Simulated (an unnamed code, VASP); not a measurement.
CdS: VASP beside the unnamed code

```
Cd S
1.0
     0.00000    2.91257    2.91257
     2.91257    0.00000    2.91257
     2.91257    2.91257    0.00000
Cd S
1 1
Direct
  0.00000 0.00000 0.00000
  0.25000 0.25000 0.25000
```

Alike in both runs: task single point; functional PBEsol; k mesh 8 × 8 × 8; occupations gaussian, width 0.02 eV; no spin polarisation.

```csv
,VASP,unnamed code
version,VASP 6.6.1,unnamed code
potentials or method,"VASP PAW PBE potentials, release 64 (Cd, S)","scalar-relativistic, plane waves, PAW"
plane-wave cutoff (eV),500,420
valence electrons in the cell,18,26
```

|  | VASP | unnamed code | unnamed code less VASP |
| --- | --- | --- | --- |
| gap on the k mesh at the Fermi level (eV) | 1.02 | 1.01 | -0.006 |
| least direct gap on the mesh (eV) | 1.02 | 1.01 | -0.006 |
| pressure (GPa) | 0.4 | 0.0 | -0.37 |

VASP's potentials were made for PBE, not for PBEsol, and the unnamed code warns of the same on its side. With one functional, cell and mesh, what is left measures potentials, basis and numerics. VASP's potentials hold 18 valence electrons a cell and the unnamed code's 26, so a difference there can come from the potentials and not from the codes.

Cost of the runs:

|  | VASP | unnamed code |
| --- | --- | --- |
| wall time | not given | 2.9 s |
| run on | 1 core | 4 threads |
| processor | Intel Xeon 8259CL | Arm Neoverse N1 |
| launch command | `mpirun -np 1 vasp_std > vasp.out` | `dft run input.yaml --threads 4 --pin off --max-ram 10240MiB --backend cpu --events-out ev --progress --plain --runs-dir out` |

Each run was timed once on a host shared with other jobs, which can slow it. A time includes anything else that the run computed. The unnamed code was a development build.
